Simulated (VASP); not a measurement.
# CaMg12 in VASP: relaxation of the atoms with PBE

Aim: the relaxation of the atoms of CaMg12 with PBE.

All numbers are computed with VASP 6.6.1; they aren't measurements. Logs are shortened: lines on timing, memory, paths and dates and some standing lists are left out, and cuts for length are marked.

### Step 1. The cell of the first run

The cell holds a slab with vacuum, 13 atoms: a = 6.420 Å, b = 6.420 Å, c = 18.213 Å, α = 90.00°, β = 90.00°, γ = 60.00°.

### Step 2. Relaxation of the atoms, PBE

Input file INCAR:

```
SYSTEM = CaMg12
PREC     = Accurate       ! precision mode
ENCUT    = 520            ! plane-wave cutoff, eV
EDIFF    = 1E-7           ! SCF threshold, eV
ISMEAR   = 0              ! smearing method
SIGMA    = 0.15           ! smearing width, eV
LREAL    = .False.        ! projectors in reciprocal space
LASPH    = .True.         ! aspherical terms in the spheres
NELM     = 80             ! most SCF steps
ALGO     = Normal         ! electronic algorithm
ISIF     = 2              ! what is computed and relaxed
LWAVE    = .False.        ! write WAVECAR
LCHARG   = .False.        ! write CHGCAR
GGA      = PE             ! functional
IBRION   = 2              ! ionic algorithm
NSW      = 80             ! ionic steps
EDIFFG   = -0.03          ! ionic threshold
KPAR     = 2
```

Input file KPOINTS:

```
regular mesh
0
Gamma
  5 5 1
  0 0 0
```

Input file POSCAR:

```
CaMg12
1.0
    6.4200000000      0.0000000000      0.0000000000
    3.2100000000      5.5598830000      0.0000000000
    0.0000000000      0.0000000000     18.2130400000
Mg Ca
12 1
Selective dynamics
Direct
    0.0000000000      0.0000000000      0.0549057000  F F F
    0.5000000000      0.0000000000      0.0549057000  F F F
    0.0000000000      0.5000000000      0.0549057000  F F F
    0.5000000000      0.5000000000      0.0549057000  F F F
   -0.1666667000      0.3333333000      0.1980186000  T T T
    0.3333333000      0.3333333000      0.1980186000  T T T
   -0.1666667000      0.8333333000      0.1980186000  T T T
    0.3333333000      0.8333333000      0.1980186000  T T T
    0.0000000000      0.0000000000      0.3411314000  T T T
    0.5000000000      0.0000000000      0.3411314000  T T T
    0.0000000000      0.5000000000      0.3411314000  T T T
    0.5000000000      0.5000000000      0.3411314000  T T T
    0.2713023000      0.7629901000      0.4970636000  T T T
```

Potentials or basis: VASP PAW PBE potentials, release 64 (Mg, Ca_sv).

On the command line:

```console
cat potpaw_PBE.64/Mg/POTCAR potpaw_PBE.64/Ca_sv/POTCAR > POTCAR
mpirun -np 2 vasp_std > vasp.out
```

OUTCAR:

```text
SYSTEM = CaMg12
   PREC = Accurate
   ENCUT = 520
   EDIFF = 1E-7
   ISMEAR = 0
   LREAL = .False.
   LASPH = .True.
   NELM = 80
   ISIF = 2
   GGA = PE
   IBRION = 2
   NSW = 80
   EDIFFG = -0.03

 ion  position               nearest neighbor table
   1  0.000  0.000  0.055-   5 3.20   8 3.20   7 3.20   3 3.21   3 3.21   4 3.21   4 3.21   2 3.21
                             2 3.21
   2  0.500  0.000  0.055-   6 3.20   7 3.20   8 3.20   4 3.21   3 3.21   4 3.21   3 3.21   1 3.21
                             1 3.21
   3  0.000  0.500  0.055-   7 3.20   6 3.20   5 3.20   1 3.21   1 3.21   2 3.21   2 3.21   4 3.21
                             4 3.21
   4  0.500  0.500  0.055-   8 3.20   5 3.20   6 3.20   2 3.21   1 3.21   2 3.21   1 3.21   3 3.21
                             3 3.21
   5  0.833  0.333  0.198-   9 3.20  12 3.20  11 3.20   1 3.20   4 3.20   3 3.20   7 3.21   7 3.21
                             8 3.21   8 3.21   6 3.21   6 3.21
   6  0.333  0.333  0.198-  10 3.20  11 3.20  12 3.20   2 3.20   3 3.20   4 3.20   8 3.21   7 3.21
                             8 3.21   7 3.21   5 3.21   5 3.21
   7  0.833  0.833  0.198-  11 3.20  10 3.20   9 3.20   3 3.20   2 3.20   1 3.20   5 3.21   5 3.21
                             6 3.21   6 3.21   8 3.21   8 3.21
   8  0.333  0.833  0.198-  12 3.20   9 3.20  10 3.20   4 3.20   1 3.20   2 3.20   6 3.21   5 3.21
                             6 3.21   5 3.21   7 3.21   7 3.21
   9  0.000  0.000  0.341-   5 3.20   8 3.20   7 3.20  11 3.21  11 3.21  12 3.21  12 3.21  10 3.21
                            10 3.21  13 3.28
  10  0.500  0.000  0.341-   6 3.20   7 3.20   8 3.20  12 3.21  11 3.21  12 3.21  11 3.21   9 3.21
                             9 3.21
  11  0.000  0.500  0.341-   7 3.20   6 3.20   5 3.20   9 3.21   9 3.21  10 3.21  10 3.21  12 3.21
                            12 3.21
  12  0.500  0.500  0.341-   8 3.20   5 3.20   6 3.20  10 3.21   9 3.21  10 3.21   9 3.21  11 3.21
                            11 3.21  13 3.25
  13  0.271  0.763  0.497-  12 3.25   9 3.28

  LATTYP: Found a hexagonal cell.
 ALAT       =     6.4199999201
 C/A-ratio  =     2.8369221537

  Lattice vectors:

 A1 = (  -3.2100000000,  -5.5598830000,   0.0000000000)
 A2 = (   6.4200000000,   0.0000000000,   0.0000000000)
 A3 = (   0.0000000000,   0.0000000000,  18.2130400000)

Analysis of symmetry for initial positions (statically):
=====================================================================
 Subroutine PRICEL returns:
 Original cell was already a primitive cell.

 Routine SETGRP: Setting up the symmetry group for a
 hexagonal supercell.

 Subroutine GETGRP returns: Found  1 space group operations
 (whereof  1 operations were pure point group operations)
 out of a pool of 24 trial point group operations.

The static configuration has the point symmetry C_1 .

Analysis of symmetry for dynamics (positions and initial velocities):
=====================================================================
 Subroutine PRICEL returns:
 Original cell was already a primitive cell.

 Routine SETGRP: Setting up the symmetry group for a
 hexagonal supercell.

 Subroutine GETGRP returns: Found  1 space group operations
 (whereof  1 operations were pure point group operations)
 out of a pool of 24 trial point group operations.

The dynamic configuration has the point symmetry C_1 .

Analysis of constrained symmetry for selective dynamics:
=====================================================================
 Subroutine PRICEL returns:
 Original cell was already a primitive cell.

 Routine SETGRP: Setting up the symmetry group for a
 hexagonal supercell.

 Subroutine GETGRP returns: Found  1 space group operations
 (whereof  1 operations were pure point group operations)
 out of a pool of 24 trial point group operations.

The constrained configuration has the point symmetry C_1 .

 Subroutine INISYM returns: Found  1 space group operations
 (whereof  1 operations are pure point group operations),
 and found     1 'primitive' translations

----------------------------------------------------------------------------------------

                                     Primitive cell

  volume of cell :     650.1044

  direct lattice vectors                    reciprocal lattice vectors
     6.420000000  0.000000000  0.000000000     0.155763240 -0.089929950  0.000000000
     3.210000000  5.559883000  0.000000000     0.000000000  0.179859900  0.000000000
     0.000000000  0.000000000 18.213040000     0.000000000  0.000000000  0.054905716

  length of vectors
[... 41 lines left out ...]
 Generating k-lattice:

  Cartesian coordinates                     Fractional coordinates (reciprocal lattice)
     0.031152648 -0.017985990  0.000000000     0.200000000  0.000000000  0.000000000
     0.000000000  0.035971980  0.000000000     0.000000000  0.200000000  0.000000000
     0.000000000  0.000000000  0.054905716     0.000000000  0.000000000  1.000000000

  Length of vectors
     0.035971980  0.035971980  0.054905716

  Shift w.r.t. Gamma in fractional coordinates (k-lattice)
     0.000000000  0.000000000  0.000000000

 Subroutine IBZKPT returns following result:
 ===========================================

 Found     13 irreducible k-points:

 Following reciprocal coordinates:
            Coordinates               Weight
  0.000000  0.000000  0.000000      1.000000
  0.200000 -0.000000  0.000000      2.000000
  0.200000  0.200000  0.000000      2.000000
  0.000000  0.200000  0.000000      2.000000
  0.400000 -0.000000  0.000000      2.000000
  0.400000  0.400000  0.000000      2.000000
  0.000000  0.400000  0.000000      2.000000
  0.400000  0.200000  0.000000      2.000000
  0.200000  0.400000  0.000000      2.000000
 -0.200000  0.200000  0.000000      2.000000
 -0.400000  0.200000  0.000000      2.000000
  0.400000 -0.400000  0.000000      2.000000
 -0.200000  0.400000  0.000000      2.000000
   k-points           NKPTS =     13   k-points in BZ     NKDIM =     13   number of bands    NBANDS=     24
   number of dos      NEDOS =    301   number of ions     NIONS =     13
   total plane-waves  NPLWV = 322560
   dimension x,y,z NGX =    48 NGY =   48 NGZ =  140
   dimension x,y,z NGXF=    96 NGYF=   96 NGZF=  280
   ions per type =              12   1
   NGX,Y,Z   is equivalent  to a cutoff of  12.43, 12.43, 12.78 a.u.
   NGXF,Y,Z  is equivalent  to a cutoff of  24.86, 24.86, 25.56 a.u.
 SYSTEM =  CaMg12
   PREC   = accura    normal or accurate (medium, high low for compatibility)
   ISTART =      0    job   : 0-new  1-cont  2-samecut
   ICHARG =      2    charge: 1-file 2-atom 10-const
   ISPIN  =      1    spin polarized calculation?
   LNONCOLLINEAR =      F non collinear calculations
   LSORBIT =      F    spin-orbit coupling
   LASPH  =      T    aspherical Exc in radial PAW
   ENCUT  =  520.0 eV  38.22 Ry    6.18 a.u.  11.94 11.94 33.86*2*pi/ulx,y,z
   NELM   =     80;   NELMIN=  2; NELMDL= -5     # of ELM steps
   EDIFF  = 0.1E-06   stopping-criterion for ELM
   LREAL  =      F    real-space projection
   EDIFFG = -.3E-01   stopping-criterion for IOM
   NSW    =     80    number of steps for IOM
   IBRION =      2    ionic relax: 0-MD 1-quasi-New 2-CG
   NFREE  =      1    steps in history (QN), initial steepest desc. (CG)
   ISIF   =      2    stress and relaxation
   ISYM   =      2    0-nonsym 1-usesym 2-fastsym
   POTIM  = 0.5000    time-step for ionic-motion
   TEBEG  =    0.0;   TEEND  =   0.0 temperature during run
   PSTRESS=    0.0 pullay stress
   NELECT =      34.0000    total number of electrons
   NUPDOWN=      -1.0000    fix difference up-down
   EMIN   =  10.00;   EMAX   =-10.00  energy-range for DOS
   EFERMI =   0.00;   METHOD = LEGACY
   ISMEAR =     0;   SIGMA  =   0.15  broadening in eV -4-tet -1-fermi 0-gaus
   EFERMI_NEDOS =   21; number of points for ismear=-14 and -15
   IALGO  =     38    algorithm
   IMIX   =      4    mixing-type and parameters
     AMIX     =   0.40;   BMIX     =  1.00
     AMIX_MAG =   1.60;   BMIX_MAG =  1.00
  volume/ion in A,a.u.               =      50.01       337.47
  Fermi-wavevector in a.u.,A,eV,Ry     =   0.612219  1.156926  5.099627  0.374812
  Thomas-Fermi vector in A             =   1.668427
   LORBIT       =      0    0 simple, 1 ext, 2 COOP (PROOUT), +10 PAW based schemes
   GGA     = PE    functional components
   LHFCALC =     F    Hartree Fock is set to
   AEXX    =    0.0000 exact exchange contribution
   IVDW    =     0    specifies the selected vdW correction
   LEPSILON=     F    determine dielectric tensor
   LRPA    =     F    only Hartree local field effects (RPA)
 conjugate gradient relaxation of ions
 non-spin polarized calculation
 Gauss-broadening in eV      SIGMA  =   0.15
  energy-cutoff  :      520.00
  volume of cell :      650.10
 maximum number of plane-waves:     17538
   NGX = 23   NGY = 23   NGZ = 67

--------------------------------------- Ionic step        1  -------------------------------------------

 number of electron      34.0000001 magnetization

 Free energy of the ion-electron system (eV)
  ---------------------------------------------------
  ext. energy  EPLUGINS =         0.00000000
  ---------------------------------------------------
  free energy    TOTEN  =       -16.86588669 eV

  energy without entropy =      -16.77049808  energy(sigma->0) =      -16.81819239

------------------------ aborting loop because EDIFF is reached ----------------------------------------

  FORCE on cell =-STRESS in cart. coord.  units (eV):
  Direction    XX          YY          ZZ          XY          YZ          ZX
  --------------------------------------------------------------------------------------
  -------------------------------------------------------------------------------------
  Total       -5.5732122     -5.2193140      0.5173360     -0.2985982      0.0408132      0.0145140
  in kB      -13.7351383    -12.8629589      1.2749707     -0.7358930      0.1005837      0.0357697
  external PRESSURE =      -8.4410422 kB  Pullay stress =       0.0000000 kB
[... 122 lines left out ...]
  FREE ENERGIE OF THE ION-ELECTRON SYSTEM (eV)
  ---------------------------------------------------
  free  energy   TOTEN  =       -16.8998565134 eV

  energy  without entropy=      -16.8048993574  energy(sigma->0) =      -16.85237794

[... ionic steps 4 to 8 ...]

--------------------------------------- Ionic step        9  -------------------------------------------

 number of electron      34.0000000 magnetization

------------------------ aborting loop because EDIFF is reached ----------------------------------------
[... 89 lines left out ...]
--------------------------------------- Ionic step       11  -------------------------------------------

 number of electron      34.0000001 magnetization

 Free energy of the ion-electron system (eV)
  ---------------------------------------------------
  ext. energy  EPLUGINS =         0.00000000
  ---------------------------------------------------
  free energy    TOTEN  =       -16.96845391 eV

  energy without entropy =      -16.88167265  energy(sigma->0) =      -16.92506328

 E-fermi :  -0.1673     XC(G=0):  -5.2047

 val. band max:       -0.1828344441   @ k =   0.4000  -0.0000   0.0000
 cond. band min:      -0.1551368669   @ k =   0.4000   0.4000   0.0000
 fundamental gap:      0.0276975772
 Fermi energy:        -0.1672731581

 k-point     1 :       0.0000    0.0000    0.0000
  band No.  band energies     occupation
      1     -43.3821      2.00000
      2     -24.3785      2.00000
      3     -24.3506      2.00000
      4     -24.3442      2.00000
      5      -6.5953      2.00000
      6      -5.3879      2.00000
[... 380 lines left out ...]
  FREE ENERGIE OF THE ION-ELECTRON SYSTEM (eV)
  ---------------------------------------------------
  free  energy   TOTEN  =       -16.9684539088 eV

  energy  without entropy=      -16.8816726495  energy(sigma->0) =      -16.92506328

 reached required accuracy - stopping structural energy minimisation
```

It took 19 min on 2 MPI ranks of Intel Xeon Platinum 8488C (Sapphire Rapids), shared host; peak memory 0.84 GiB.

What came out:

| Item | Value |
| --- | --- |
| Free energy | -16.9685 eV |
| Energy gained by relaxing | 7.9 meV/atom |
| Ionic steps | 11 |
| Band gap on the k mesh | zero (bands 17 and 18 overlap by 0.38 eV) |

The path:
```
step  energy change (eV)  largest force on free atoms (eV/Å)  pressure (GPa)
   1              0.0000                              0.2843           -0.84
   2             -0.0094                              0.2674           -0.85
   3             -0.0340                              0.2198           -0.87
   4             -0.0670                              0.1548           -0.90
   5             -0.0686                              0.2942           -0.90
   6             -0.0789                              0.1684           -0.91
   7             -0.0949                              0.0777           -0.90
   8             -0.0970                              0.0813           -0.89
   9             -0.1006                              0.0468           -0.89
  10             -0.1015                              0.0377           -0.89
  11             -0.1026                              0.0165           -0.89
```

Final structure:
```xyz
13
Lattice="6.4200 0.0000 0.0000 3.2100 5.5599 0.0000 0.0000 0.0000 18.2130" Properties=species:S:1:pos:R:3 pbc="T T T"
Mg    0.0000    0.0000    1.0000
Mg    3.2100    0.0000    1.0000
Mg    1.6050    2.7799    1.0000
Mg    4.8150    2.7799    1.0000
Mg    6.4442    1.8656    3.5996
Mg    3.1905    1.8370    3.6658
Mg    8.0018    4.6245    3.6706
Mg    4.8167    4.6338    3.6096
Mg    6.4050    0.0458    6.1272
Mg    6.3996    5.5483    6.4328
Mg    1.6348    2.7971    6.5308
Mg    4.8472    2.7417    6.1162
Ca    4.1795    4.2405    8.8609
```

Levels at points of the mesh, in eV from the Fermi level:
| k point | band 13 | band 14 | band 15 | band 16 | band 17 | band 18 | band 19 | band 20 | band 21 | band 22 |
| --- | --- | --- | --- | --- | --- | --- | --- | --- | --- | --- |
| (0.00, 0.00, 0.00) | -1.60 | -1.49 | -0.84 | -0.80 | -0.73 | -0.37 | -0.30 | -0.19 | -0.07 | 0.83 |

Caveat: there is no dipole correction, which matters where the two faces differ.

The gap in the log of VASP goes by the Fermi energy; the results here count the filled bands.